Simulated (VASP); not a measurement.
# BeZn3Se4 (P4/mmm) in VASP: single point with PBE

Aim: the single point of BeZn3Se4 with PBE.

Program: VASP 6.6.1. These are calculated values, not measurements. Logs are shortened: lines on timing, memory, paths and dates and some standing lists are left out, and cuts for length are marked.

**1. The cell of the first run**

The structure is tetragonal, space group P4/mmm (No. 123). The conventional cell has a = 4.324 Å, b = 4.324 Å, c = 9.059 Å, α = 90.00°, β = 90.00°, γ = 90.00°. Be (site symmetry 4/mmm) has 10 Zn at 3.29 to 4.53 Å and 8 Se at 3.50 Å and 4 Be at 4.32 Å within 4.6 Å. Within 3.3 Å of Zn (site symmetry 4mm) lie 1 Zn at 2.41 Å and 4 Se at 2.66 Å and 4 Be at 3.29 Å. Within 3.7 Å of Zn (site symmetry 4/mmm) lie 8 Se at 2.80 Å. Se (site symmetry 2mm) has 4 Zn at 2.66 to 2.80 Å and 5 Se at 3.06 to 3.54 Å and 2 Be at 3.50 Å within 3.6 Å.

The cell was generated, and may not be a known phase.

**2. Single point, PBE**

The input, INCAR:

```
SYSTEM = BeZn3Se4
PREC     = Accurate       ! precision mode
ENCUT    = 600            ! plane-wave cutoff, eV
EDIFF    = 1E-6           ! SCF threshold, eV
ISMEAR   = 0              ! smearing method
SIGMA    = 0.15           ! smearing width, eV
LREAL    = .FALSE.        ! projectors in reciprocal space
LASPH    = .TRUE.         ! aspherical terms in the spheres
NELM     = 120            ! most SCF steps
ALGO     = Normal         ! electronic algorithm
ISIF     = 2              ! what is computed and relaxed
LWAVE    = .FALSE.        ! write WAVECAR
LCHARG   = .TRUE.         ! write CHGCAR
GGA      = PE             ! functional
LELF     = .TRUE.         ! ELF
LVHAR    = .TRUE.       
NBANDS   = 41             ! bands
GGA_COMPAT= .FALSE.
```

The input, KPOINTS:

```
Automatic mesh
0
G
  3 3 2
  0 0 0
```

The input, POSCAR:

```
BeZn3Se4
1.0
    4.3237262323      0.0000000000      0.0000000000
    0.0000000000      4.3237262323      0.0000000000
    0.0000000000      0.0000000000      9.0593859175
Be Zn Se
1 3 4
Direct
    0.0000000000      0.0000000000      0.5000000000
    0.5000000000      0.5000000000      0.3671040737
    0.5000000000      0.5000000000      0.6328959263
    0.0000000000      0.0000000000      0.0000000000
    0.0000000000      0.5000000000      0.1955861877
    0.5000000000      0.0000000000      0.1955861877
    0.0000000000      0.5000000000      0.8044138123
    0.5000000000      0.0000000000      0.8044138123
```

Potentials or basis: VASP PAW PBE potentials, release 64 (Be, Zn, Se).

Started as:

```sh
> cat potpaw_PBE.64/Be/POTCAR potpaw_PBE.64/Zn/POTCAR potpaw_PBE.64/Se/POTCAR > POTCAR
> mpirun -np 1 vasp_std > vasp.out
```

OUTCAR:

```text
SYSTEM = BeZn3Se4
   PREC = Accurate
   ENCUT = 600
   EDIFF = 1E-6
   ISMEAR = 0
   LREAL = .FALSE.
   LASPH = .TRUE.
   NELM = 120
   ISIF = 2
   GGA = PE

 ion  position               nearest neighbor table
   1  0.000  0.000  0.500-
   2  0.500  0.500  0.367-   3 2.41   5 2.66   6 2.66   6 2.66   5 2.66
   3  0.500  0.500  0.633-   2 2.41   7 2.66   8 2.66   8 2.66   7 2.66
   4  0.000  0.000  0.000-   5 2.80   6 2.80   7 2.80   8 2.80   5 2.80   7 2.80   6 2.80   8 2.80

   5  0.000  0.500  0.196-   2 2.66   2 2.66   4 2.80   4 2.80
   6  0.500  0.000  0.196-   2 2.66   2 2.66   4 2.80   4 2.80
   7  0.000  0.500  0.804-   3 2.66   3 2.66   4 2.80   4 2.80
   8  0.500  0.000  0.804-   3 2.66   3 2.66   4 2.80   4 2.80

  LATTYP: Found a simple tetragonal cell.
 ALAT       =     4.3237262323
 C/A-ratio  =     2.0952727880

  Lattice vectors:

 A1 = (   4.3237262323,   0.0000000000,   0.0000000000)
 A2 = (   0.0000000000,   4.3237262323,   0.0000000000)
 A3 = (   0.0000000000,   0.0000000000,   9.0593859175)

Analysis of symmetry for initial positions (statically):
=====================================================================
 Subroutine PRICEL returns:
 Original cell was already a primitive cell.

 Routine SETGRP: Setting up the symmetry group for a
 simple tetragonal supercell.

 Subroutine GETGRP returns: Found 16 space group operations
 (whereof 16 operations were pure point group operations)
 out of a pool of 16 trial point group operations.

The static configuration has the point symmetry D_4h.

Analysis of symmetry for dynamics (positions and initial velocities):
=====================================================================
 Subroutine PRICEL returns:
 Original cell was already a primitive cell.

 Routine SETGRP: Setting up the symmetry group for a
 simple tetragonal supercell.

 Subroutine GETGRP returns: Found 16 space group operations
 (whereof 16 operations were pure point group operations)
 out of a pool of 16 trial point group operations.

The dynamic configuration has the point symmetry D_4h.

 Subroutine INISYM returns: Found 16 space group operations
 (whereof 16 operations are pure point group operations),
 and found     1 'primitive' translations

----------------------------------------------------------------------------------------

                                     Primitive cell

  volume of cell :     169.3617

  direct lattice vectors                    reciprocal lattice vectors
     4.323726232  0.000000000  0.000000000     0.231281988  0.000000000  0.000000000
     0.000000000  4.323726232  0.000000000     0.000000000  0.231281988  0.000000000
     0.000000000  0.000000000  9.059385918     0.000000000  0.000000000  0.110382758

  length of vectors
     4.323726232  4.323726232  9.059385918     0.231281988  0.231281988  0.110382758

  position of ions in fractional coordinates (direct lattice)
     0.000000000  0.000000000  0.500000000
     0.500000000  0.500000000  0.367104074
     0.500000000  0.500000000  0.632895926
     0.000000000  0.000000000  0.000000000
     0.000000000  0.500000000  0.195586188
     0.500000000  0.000000000  0.195586188
     0.000000000  0.500000000  0.804413812
     0.500000000  0.000000000  0.804413812

  ion indices of the primitive-cell ions
   primitive index   ion index
                 1           1
                 2           2
                 3           3
                 4           4
                 5           5
                 6           6
                 7           7
                 8           8

----------------------------------------------------------------------------------------

 KPOINTS: Automatic mesh

Automatic generation of k-mesh.
 Grid dimensions read from file:
 generate k-points for:    3    3    2

 Generating k-lattice:

  Cartesian coordinates                     Fractional coordinates (reciprocal lattice)
     0.077093996  0.000000000  0.000000000     0.333333333  0.000000000  0.000000000
     0.000000000  0.077093996  0.000000000     0.000000000  0.333333333  0.000000000
     0.000000000  0.000000000  0.055191379     0.000000000  0.000000000  0.500000000

  Length of vectors
     0.077093996  0.077093996  0.055191379

  Shift w.r.t. Gamma in fractional coordinates (k-lattice)
     0.000000000  0.000000000  0.000000000

 Subroutine IBZKPT returns following result:
 ===========================================

 Found      6 irreducible k-points:

 Following reciprocal coordinates:
            Coordinates               Weight
  0.000000  0.000000  0.000000      1.000000
  0.333333  0.000000  0.000000      4.000000
  0.333333  0.333333  0.000000      4.000000
  0.000000  0.000000  0.500000      1.000000
  0.333333  0.000000  0.500000      4.000000
  0.333333  0.333333  0.500000      4.000000
   k-points           NKPTS =      6   k-points in BZ     NKDIM =      6   number of bands    NBANDS=     41
   number of dos      NEDOS =    301   number of ions     NIONS =      8
   total plane-waves  NPLWV =  93312
   dimension x,y,z NGX =    36 NGY =   36 NGZ =   72
   dimension x,y,z NGXF=    72 NGYF=   72 NGZF=  144
   ions per type =               1   3   4
   NGX,Y,Z   is equivalent  to a cutoff of  13.84, 13.84, 13.21 a.u.
   NGXF,Y,Z  is equivalent  to a cutoff of  27.68, 27.68, 26.42 a.u.
 SYSTEM =  BeZn3Se4
   PREC   = accura    normal or accurate (medium, high low for compatibility)
   ISTART =      0    job   : 0-new  1-cont  2-samecut
   ICHARG =      2    charge: 1-file 2-atom 10-const
   ISPIN  =      1    spin polarized calculation?
   LNONCOLLINEAR =      F non collinear calculations
   LSORBIT =      F    spin-orbit coupling
   LASPH  =      T    aspherical Exc in radial PAW
   ENCUT  =  600.0 eV  44.10 Ry    6.64 a.u.   8.64  8.64 18.09*2*pi/ulx,y,z
   NELM   =    120;   NELMIN=  2; NELMDL= -5     # of ELM steps
   EDIFF  = 0.1E-05   stopping-criterion for ELM
   LREAL  =      F    real-space projection
   EDIFFG = 0.1E-04   stopping-criterion for IOM
   NSW    =      0    number of steps for IOM
   IBRION =     -1    ionic relax: 0-MD 1-quasi-New 2-CG
   NFREE  =      0    steps in history (QN), initial steepest desc. (CG)
   ISIF   =      2    stress and relaxation
   ISYM   =      2    0-nonsym 1-usesym 2-fastsym
   POTIM  = 0.5000    time-step for ionic-motion
   TEBEG  =    0.0;   TEEND  =   0.0 temperature during run
   PSTRESS=    0.0 pullay stress
   NELECT =      62.0000    total number of electrons
   NUPDOWN=      -1.0000    fix difference up-down
   EMIN   =  10.00;   EMAX   =-10.00  energy-range for DOS
   EFERMI =   0.00;   METHOD = LEGACY
   ISMEAR =     0;   SIGMA  =   0.15  broadening in eV -4-tet -1-fermi 0-gaus
   EFERMI_NEDOS =   21; number of points for ismear=-14 and -15
   IALGO  =     38    algorithm
   IMIX   =      4    mixing-type and parameters
     AMIX     =   0.40;   BMIX     =  1.00
     AMIX_MAG =   1.60;   BMIX_MAG =  1.00
  volume/ion in A,a.u.               =      21.17       142.86
  Fermi-wavevector in a.u.,A,eV,Ry     =   1.171117  2.213091 18.660600  1.371515
  Thomas-Fermi vector in A             =   2.307566
   LORBIT       =      0    0 simple, 1 ext, 2 COOP (PROOUT), +10 PAW based schemes
   GGA     = PE    functional components
   LHFCALC =     F    Hartree Fock is set to
   AEXX    =    0.0000 exact exchange contribution
   IVDW    =     0    specifies the selected vdW correction
   LEPSILON=     F    determine dielectric tensor
   LRPA    =     F    only Hartree local field effects (RPA)
 non-spin polarized calculation
 Gauss-broadening in eV      SIGMA  =   0.15
  energy-cutoff  :      600.00
  volume of cell :      169.36
 maximum number of plane-waves:      5674
 NGX is ok and might be reduce to    36

 number of electron      61.9999983 magnetization

 Free energy of the ion-electron system (eV)
  ---------------------------------------------------
  ext. energy  EPLUGINS =         0.00000000
  ---------------------------------------------------
  free energy    TOTEN  =       -18.42616488 eV

  energy without entropy =      -18.37597175  energy(sigma->0) =      -18.40106832

 E-fermi :   2.9470     XC(G=0):  -9.6956

 val. band max:        2.8432479917   @ k =   0.0000   0.0000   0.0000
 cond. band min:       2.9779487131   @ k =   0.3333   0.3333   0.5000
 fundamental gap:      0.1347007215
 Fermi energy:         2.9469818892

 k-point     1 :       0.0000    0.0000    0.0000
  band No.  band energies     occupation
      1     -11.6940      2.00000
      2     -11.3175      2.00000
      3      -8.6788      2.00000
      4      -8.3772      2.00000
      5      -4.4015      2.00000
      6      -4.3807      2.00000
[... 33 lines left out ...]
     40       8.2842      0.00000
     41       8.2843      0.00000

 k-point     2 :       0.3333    0.0000    0.0000
  band No.  band energies     occupation
      1     -11.0786      2.00000
      2     -10.7348      2.00000
      3      -9.5945      2.00000
      4      -9.3108      2.00000
      5      -4.4169      2.00000
      6      -4.3338      2.00000
[... 33 lines left out ...]
     40       8.2637      0.00000
     41       8.6107      0.00000

 k-point     3 :       0.3333    0.3333    0.0000
  band No.  band energies     occupation
      1     -10.6079      2.00000
      2     -10.3078      2.00000
      3      -9.7991      2.00000
      4      -9.5509      2.00000
      5      -4.5503      2.00000
      6      -4.2930      2.00000
[... 33 lines left out ...]
     40       8.9348      0.00000
     41       9.4789      0.00000

 k-point     4 :       0.0000    0.0000    0.5000
  band No.  band energies     occupation
      1     -11.6739      2.00000
      2     -11.3434      2.00000
      3      -8.6721      2.00000
      4      -8.3857      2.00000
      5      -4.4262      2.00000
      6      -4.4262      2.00000
[... 33 lines left out ...]
     40       6.9459      0.00000
     41       6.9459      0.00000

 k-point     5 :       0.3333    0.0000    0.5000
  band No.  band energies     occupation
      1     -11.0616      2.00000
      2     -10.7563      2.00000
      3      -9.5849      2.00000
      4      -9.3216      2.00000
      5      -4.4108      2.00000
      6      -4.3562      2.00000
[... 33 lines left out ...]
     40       8.3907      0.00000
     41       8.5498      0.00000

 k-point     6 :       0.3333    0.3333    0.5000
  band No.  band energies     occupation
      1     -10.5952      2.00000
      2     -10.3232      2.00000
      3      -9.7926      2.00000
      4      -9.5585      2.00000
      5      -4.4949      2.00000
      6      -4.3129      2.00000
[... 33 lines left out ...]
     40       8.9630      0.00000
     41       9.0825      0.00000

------------------------ aborting loop because EDIFF is reached ----------------------------------------

  FORCE on cell =-STRESS in cart. coord.  units (eV):
  Direction    XX          YY          ZZ          XY          YZ          ZX
  --------------------------------------------------------------------------------------
  -------------------------------------------------------------------------------------
  Total       -0.2251985     -0.2251985     -0.1538489      0.0000000      0.0000000      0.0000000
  in kB       -2.1303985     -2.1303985     -1.4554247      0.0000000      0.0000000      0.0000000
  external PRESSURE =      -1.9054072 kB  Pullay stress =       0.0000000 kB

 VOLUME and BASIS-vectors are now :
 -----------------------------------------------------------------------------
  energy-cutoff  :      600.00
  volume of cell :      169.36
      direct lattice vectors                 reciprocal lattice vectors
     4.323726232  0.000000000  0.000000000     0.231281988  0.000000000  0.000000000
     0.000000000  4.323726232  0.000000000     0.000000000  0.231281988  0.000000000
     0.000000000  0.000000000  9.059385918     0.000000000  0.000000000  0.110382758

 POSITION                                       TOTAL-FORCE (eV/Angst)
 -----------------------------------------------------------------------------------
      0.00000      0.00000      4.52969        -0.000000      0.000000      0.000000
      2.16186      2.16186      3.32574        -0.000000     -0.000000      0.032725
      2.16186      2.16186      5.73365         0.000000     -0.000000     -0.032725
      0.00000      0.00000      0.00000        -0.000000      0.000000      0.000000
      0.00000      2.16186      1.77189        -0.000000      0.000000     -0.041704
      2.16186      0.00000      1.77189         0.000000      0.000000     -0.041704
      0.00000      2.16186      7.28750        -0.000000      0.000000      0.041704
      2.16186      0.00000      7.28750         0.000000      0.000000      0.041704
 -----------------------------------------------------------------------------------
    total drift:                                0.000000     -0.000000      0.000000

  FREE ENERGIE OF THE ION-ELECTRON SYSTEM (eV)
  ---------------------------------------------------
  free  energy   TOTEN  =       -18.4261648846 eV

  energy  without entropy=      -18.3759717468  energy(sigma->0) =      -18.40106832
```

Wall time 69 s (1 thread of Intel Xeon 8481C, shared host); peak memory 0.31 GiB.

Results:

* Free energy: -18.4262 eV
* Pressure: -0.2 GPa
* Largest force: 0.042 eV/Å
* Band gap on the k mesh: zero (bands 31 and 32 overlap by 1.39 eV)

Forces in eV/Å, atoms in the order of the input:
```
Be   0.000  0.000  0.000
Zn   0.000  0.000  0.033
Zn   0.000  0.000 -0.033
Zn   0.000  0.000  0.000
Se   0.000  0.000 -0.042
Se   0.000  0.000 -0.042
Se   0.000  0.000  0.042
Se   0.000  0.000  0.042
```

Levels at points of the mesh, in eV from the Fermi level:
| k point | band 26 | band 27 | band 28 | band 29 | band 30 | band 31 | band 32 | band 33 | band 34 | band 35 |
| --- | --- | --- | --- | --- | --- | --- | --- | --- | --- | --- |
| (0.00, 0.00, 0.00) | -3.34 | -1.34 | -0.10 | 0.30 | 0.30 | 0.53 | 0.91 | 0.91 | 1.67 | 1.77 |
| (0.00, 0.00, 0.50) | -1.27 | -1.27 | -0.23 | 0.33 | 0.44 | 0.44 | 0.67 | 0.84 | 0.84 | 1.46 |

Caveat: the k points lie up to 0.48 Å⁻¹ apart, too coarse for converged energies and pressures of a metal.

The gap in the log of VASP goes by the Fermi energy; the results here count the filled bands.